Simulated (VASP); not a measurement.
# Ni (P6_3/mmc) in VASP: notebook, part 2 of 2

VASP 6.6.1.

### Step 5. Single point, PBEsol (11.20 Å³/atom)

This run uses another cell than the first one, of 11.20 Å³/atom.

The input, INCAR:

```
SYSTEM = Ni
PREC = Accurate
ENCUT = 520
EDIFF = 1E-6
ISMEAR = -1
SIGMA = 0.1
LREAL = .FALSE.
LASPH = .TRUE.
NELM = 60
ALGO = Normal
ISIF = 2
LWAVE = .FALSE.
LCHARG = .FALSE.
GGA = PS
NBANDS = 28
```

The input, KPOINTS:

```
regular mesh
0
G
  17 17 5
  0 0 0
```

The input, POSCAR:

```
Ni
1.0
    2.5086405885      0.0000000000      0.0000000000
   -1.2543202942      2.1725464786      0.0000000000
    0.0000000000      0.0000000000      8.2181870012
Ni
4
Direct
    1.0000000000      1.0000000000      0.0000000000
    1.0000000000      1.0000000000      0.5000000000
    0.3333333333      0.6666666667      0.2500000000
    0.6666666667      0.3333333333      0.7500000000
```

Potentials or basis: VASP PAW PBE potentials, release 64 (Ni).

The run is started by

```sh
cat potpaw_PBE.64/Ni/POTCAR > POTCAR
mpirun -np 1 vasp_std > vasp.out
```

OUTCAR:

```text
SYSTEM = Ni
   PREC = Accurate
   ENCUT = 520
   EDIFF = 1E-6
   ISMEAR = -1
   LREAL = .FALSE.
   LASPH = .TRUE.
   NELM = 60
   ISIF = 2
   GGA = PS

 ion  position               nearest neighbor table
   1  0.000  0.000  0.000-   3 2.51   4 2.51   3 2.51   4 2.51   4 2.51   3 2.51
   2  0.000  0.000  0.500-   3 2.51   4 2.51   3 2.51   4 2.51   4 2.51   3 2.51
   3  0.333  0.667  0.250-   1 2.51   2 2.51   1 2.51   2 2.51   1 2.51   2 2.51
   4  0.667  0.333  0.750-   1 2.51   2 2.51   1 2.51   2 2.51   1 2.51   2 2.51

  LATTYP: Found a hexagonal cell.
 ALAT       =     2.5086405885
 C/A-ratio  =     3.2759523380

  Lattice vectors:

 A1 = (   2.5086405885,   0.0000000000,   0.0000000000)
 A2 = (  -1.2543202942,   2.1725464786,   0.0000000000)
 A3 = (   0.0000000000,   0.0000000000,   8.2181870012)

Analysis of symmetry for initial positions (statically):
=====================================================================
 Subroutine PRICEL returns:
 Original cell was already a primitive cell.

 Routine SETGRP: Setting up the symmetry group for a
 hexagonal supercell.

 Subroutine GETGRP returns: Found 24 space group operations
 (whereof 12 operations were pure point group operations)
 out of a pool of 24 trial point group operations.

The static configuration has the point symmetry D_3d.
 The point group associated with its full space group is D_6h.

Analysis of symmetry for dynamics (positions and initial velocities):
=====================================================================
 Subroutine PRICEL returns:
 Original cell was already a primitive cell.

 Routine SETGRP: Setting up the symmetry group for a
 hexagonal supercell.

 Subroutine GETGRP returns: Found 24 space group operations
 (whereof 12 operations were pure point group operations)
 out of a pool of 24 trial point group operations.

The dynamic configuration has the point symmetry D_3d.
 The point group associated with its full space group is D_6h.

 Subroutine INISYM returns: Found 24 space group operations
 (whereof 12 operations are pure point group operations),
 and found     1 'primitive' translations

----------------------------------------------------------------------------------------

                                     Primitive cell

  volume of cell :      44.7903

  direct lattice vectors                    reciprocal lattice vectors
     2.508640589  0.000000000  0.000000000     0.398622268  0.230144673  0.000000000
    -1.254320294  2.172546479  0.000000000     0.000000000  0.460289347  0.000000000
     0.000000000  0.000000000  8.218187001     0.000000000  0.000000000  0.121681339

  length of vectors
     2.508640589  2.508640588  8.218187001     0.460289347  0.460289347  0.121681339

  position of ions in fractional coordinates (direct lattice)
     0.000000000  0.000000000  0.000000000
     0.000000000  0.000000000  0.500000000
     0.333333333  0.666666667  0.250000000
     0.666666667  0.333333333  0.750000000

  ion indices of the primitive-cell ions
   primitive index   ion index
                 1           1
                 2           2
                 3           3
                 4           4

----------------------------------------------------------------------------------------
[... 24 lines left out ...]

 Following reciprocal coordinates:
            Coordinates               Weight
  0.000000  0.000000  0.000000      1.000000
  0.058824  0.000000  0.000000      6.000000
  0.117647  0.000000  0.000000      6.000000
  0.176471  0.000000  0.000000      6.000000
  0.235294  0.000000  0.000000      6.000000
  0.294118  0.000000  0.000000      6.000000
[... 16 lines left out ...]
  0.411765  0.117647  0.000000     12.000000
  0.176471  0.176471  0.000000      6.000000
 [... further k-points ...]
   k-points           NKPTS =     99   k-points in BZ     NKDIM =     99   number of bands    NBANDS=     28
   number of dos      NEDOS =    301   number of ions     NIONS =      4
   total plane-waves  NPLWV =  25600
   dimension x,y,z NGX =    20 NGY =   20 NGZ =   64
   dimension x,y,z NGXF=    40 NGYF=   40 NGZF=  128
   ions per type =               4
   NGX,Y,Z   is equivalent  to a cutoff of  13.25, 13.25, 12.95 a.u.
   NGXF,Y,Z  is equivalent  to a cutoff of  26.51, 26.51, 25.89 a.u.
 SYSTEM =  Ni
   PREC   = accura    normal or accurate (medium, high low for compatibility)
   ISTART =      0    job   : 0-new  1-cont  2-samecut
   ICHARG =      2    charge: 1-file 2-atom 10-const
   ISPIN  =      1    spin polarized calculation?
   LNONCOLLINEAR =      F non collinear calculations
   LSORBIT =      F    spin-orbit coupling
   LASPH  =      T    aspherical Exc in radial PAW
   ENCUT  =  520.0 eV  38.22 Ry    6.18 a.u.   4.66  4.66 15.28*2*pi/ulx,y,z
   NELM   =     60;   NELMIN=  2; NELMDL= -5     # of ELM steps
   EDIFF  = 0.1E-05   stopping-criterion for ELM
   LREAL  =      F    real-space projection
   EDIFFG = 0.1E-04   stopping-criterion for IOM
   NSW    =      0    number of steps for IOM
   IBRION =     -1    ionic relax: 0-MD 1-quasi-New 2-CG
   NFREE  =      0    steps in history (QN), initial steepest desc. (CG)
   ISIF   =      2    stress and relaxation
   ISYM   =      2    0-nonsym 1-usesym 2-fastsym
   POTIM  = 0.5000    time-step for ionic-motion
   TEBEG  =    0.0;   TEEND  =   0.0 temperature during run
   PSTRESS=    0.0 pullay stress
   NELECT =      40.0000    total number of electrons
   NUPDOWN=      -1.0000    fix difference up-down
   EMIN   =  10.00;   EMAX   =-10.00  energy-range for DOS
   EFERMI =   0.00;   METHOD = LEGACY
   ISMEAR =    -1;   SIGMA  =   0.10  broadening in eV -4-tet -1-fermi 0-gaus
   EFERMI_NEDOS =   21; number of points for ismear=-14 and -15
   IALGO  =     38    algorithm
   IMIX   =      4    mixing-type and parameters
     AMIX     =   0.40;   BMIX     =  1.00
     AMIX_MAG =   1.60;   BMIX_MAG =  1.00
  volume/ion in A,a.u.               =      11.20        75.56
  Fermi-wavevector in a.u.,A,eV,Ry     =   1.576523  2.979197 33.816258  2.485425
  Thomas-Fermi vector in A             =   2.677343
   LORBIT       =      0    0 simple, 1 ext, 2 COOP (PROOUT), +10 PAW based schemes
   GGA     = PS    functional components
   LHFCALC =     F    Hartree Fock is set to
   AEXX    =    0.0000 exact exchange contribution
   IVDW    =     0    specifies the selected vdW correction
   LEPSILON=     F    determine dielectric tensor
   LRPA    =     F    only Hartree local field effects (RPA)
 non-spin polarized calculation
  energy-cutoff  :      520.00
  volume of cell :       44.79
 maximum number of plane-waves:      1231
 NGX is ok and might be reduce to    20
   NGX =  9   NGY =  9   NGZ = 31

 number of electron      40.0000023 magnetization

 Free energy of the ion-electron system (eV)
  ---------------------------------------------------
  ext. energy  EPLUGINS =         0.00000000
  ---------------------------------------------------
  free energy    TOTEN  =       -24.33150054 eV

  energy without entropy =      -23.96222940  energy(sigma->0) =      -24.14686497

 E-fermi :   8.6345     XC(G=0): -13.2630

 val. band max:        8.6344695915   @ k =   0.2941   0.1765   0.0000
 cond. band min:       8.6345609884   @ k =   0.4118   0.0588   0.0000
 fundamental gap:      0.0000913969
 Fermi energy:         8.6344727910

 k-point     1 :       0.0000    0.0000    0.0000
  band No.  band energies     occupation
      1      -0.0789      2.00000
      2       2.1195      2.00000
      3       2.1195      2.00000
      4       4.3180      2.00000
      5       6.4543      2.00000
      6       6.4809      2.00000
[... 733 lines left out ...]
     27      20.7989      0.00000
     28      22.6924      0.00000

 [... further k-points ...]

------------------------ aborting loop because EDIFF is reached ----------------------------------------

  FORCE on cell =-STRESS in cart. coord.  units (eV):
  Direction    XX          YY          ZZ          XY          YZ          ZX
  --------------------------------------------------------------------------------------
  -------------------------------------------------------------------------------------
  Total       -4.0594540     -4.0594540     -4.0508428     -0.0000000      0.0000000      0.0000000
  in kB     -145.2093781   -145.2093781   -144.9013506     -0.0000000      0.0000000      0.0000000
  external PRESSURE =    -145.1067023 kB  Pullay stress =       0.0000000 kB

 VOLUME and BASIS-vectors are now :
 -----------------------------------------------------------------------------
  energy-cutoff  :      520.00
  volume of cell :       44.79
      direct lattice vectors                 reciprocal lattice vectors
     2.508640589  0.000000000  0.000000000     0.398622268  0.230144673  0.000000000
    -1.254320294  2.172546479  0.000000000     0.000000000  0.460289347  0.000000000
     0.000000000  0.000000000  8.218187001     0.000000000  0.000000000  0.121681339

 POSITION                                       TOTAL-FORCE (eV/Angst)
 -----------------------------------------------------------------------------------
      0.00000      0.00000      0.00000        -0.000000      0.000000      0.000000
      0.00000      0.00000      4.10909        -0.000000      0.000000      0.000000
     -0.00000      1.44836      2.05455         0.000000      0.000000     -0.000000
      1.25432      0.72418      6.16364        -0.000000     -0.000000      0.000000
 -----------------------------------------------------------------------------------
    total drift:                                0.000000     -0.000000      0.000000

  FREE ENERGIE OF THE ION-ELECTRON SYSTEM (eV)
  ---------------------------------------------------
  free  energy   TOTEN  =       -24.3315005429 eV

  energy  without entropy=      -23.9622293975  energy(sigma->0) =      -24.14686497
```

Wall time 62 s (1 thread of Intel Xeon 6975P-C (Granite Rapids), shared host); peak memory 0.22 GiB.

What came out:

| Property | Result |
| --- | --- |
| Free energy | -24.3315 eV |
| Pressure | -14.5 GPa |
| Band gap on the k mesh | zero (bands 20 and 21 overlap by 0.54 eV) |

Levels at points of the mesh, in eV from the Fermi level:
| k point | band 18 | band 19 | band 20 | band 21 | band 22 | band 23 |
| --- | --- | --- | --- | --- | --- | --- |
| (0.00, 0.00, 0.00) | -0.65 | -0.65 | -0.43 | -0.43 | -0.18 | -0.09 |

Caveat: the cell stands under tension; the PAW data sets were made with another functional, which shifts forces and pressure a little; the run has no spin polarisation. Spin polarisation is off, so any magnetic state and its effect on volume and gap are missing.

### Step 6. Single point, PBEsol (11.61 Å³/atom)

This run uses another cell than the first one, of 11.61 Å³/atom.

The input, INCAR:

```
SYSTEM = Ni
PREC = Accurate
ENCUT = 520
EDIFF = 1E-7
ISMEAR = -1
SIGMA = 0.1
LREAL = .False.
LASPH = .True.
NELM = 80
ALGO = Normal
ISIF = 2
LWAVE = .False.
LCHARG = .False.
GGA = PS
NBANDS = 28
```

The input, KPOINTS:

```
Automatic mesh
0
Gamma
  17 17 5
  0 0 0
```

The input, POSCAR:

```
Ni
1.0
    2.5392367818      0.0000000000      0.0000000000
   -1.2696183909      2.1990435592      0.0000000000
    0.0000000000      0.0000000000      8.3184186722
Ni
4
Direct
    1.0000000000      1.0000000000      0.0000000000
    1.0000000000      1.0000000000      0.5000000000
    0.3333333333      0.6666666667      0.2500000000
    0.6666666667      0.3333333333      0.7500000000
```

Potentials or basis: VASP PAW PBE potentials, release 64 (Ni).

The run is started by

```sh
cat potpaw_PBE.64/Ni/POTCAR > POTCAR
mpirun -np 1 vasp_std > vasp.out
```

Wall time 62 s (1 thread of Intel Xeon 6975P-C (Granite Rapids), shared host); peak memory 0.22 GiB.

It converged, with:

| Property | Result |
| --- | --- |
| Free energy | -24.1542 eV |
| Pressure | -19.5 GPa |
| Band gap on the k mesh | zero (bands 20 and 21 overlap by 0.51 eV) |

Levels at points of the mesh, in eV from the Fermi level:
| k point | band 16 | band 17 | band 18 | band 19 | band 20 | band 21 | band 22 | band 23 | band 24 | band 25 |
| --- | --- | --- | --- | --- | --- | --- | --- | --- | --- | --- |
| (0.00, 0.00, 0.00) | -0.89 | -0.89 | -0.62 | -0.62 | -0.41 | -0.41 | -0.11 | -0.09 | -0.09 | 5.53 |

Caveat: the cell stands under tension; the PAW data sets were made with another functional, which shifts forces and pressure a little; the run has no spin polarisation. Spin polarisation is off, so any magnetic state and its effect on volume and gap are missing.

### Step 7. Overview

| cell | gap on the mesh (eV) | pressure (GPa) |
| --- | --- | --- |
| a = 2.412, b = 2.412, c = 7.902 Å, angles 90.0, 90.0, 120.0°, 4 atoms | none | 10.4 |
| a = 2.445, b = 2.445, c = 8.010 Å, angles 90.0, 90.0, 120.0°, 4 atoms | none | 0.0 |
| a = 2.477, b = 2.477, c = 8.115 Å, angles 90.0, 90.0, 120.0°, 4 atoms | none | -8.1 |
| a = 2.509, b = 2.509, c = 8.218 Å, angles 90.0, 90.0, 120.0°, 4 atoms | none | -14.5 |
| a = 2.539, b = 2.539, c = 8.318 Å, angles 90.0, 90.0, 120.0°, 4 atoms | none | -19.5 |

Alike in all rows: task single point; level PBEsol; potentials or basis VASP PAW PBE potentials, release 64 (Ni); no spin polarisation; k mesh 17 × 17 × 5; cutoff (eV) 520; smearing fermi-dirac 0.1 eV.

Caveats: the PAW data sets were made with another functional, which shifts forces and pressure a little; the run has no spin polarisation; the cell stands under tension (at least some runs); the cell stands under pressure (at least some runs).

Absolute energies hang on the potentials; compare differences alone.
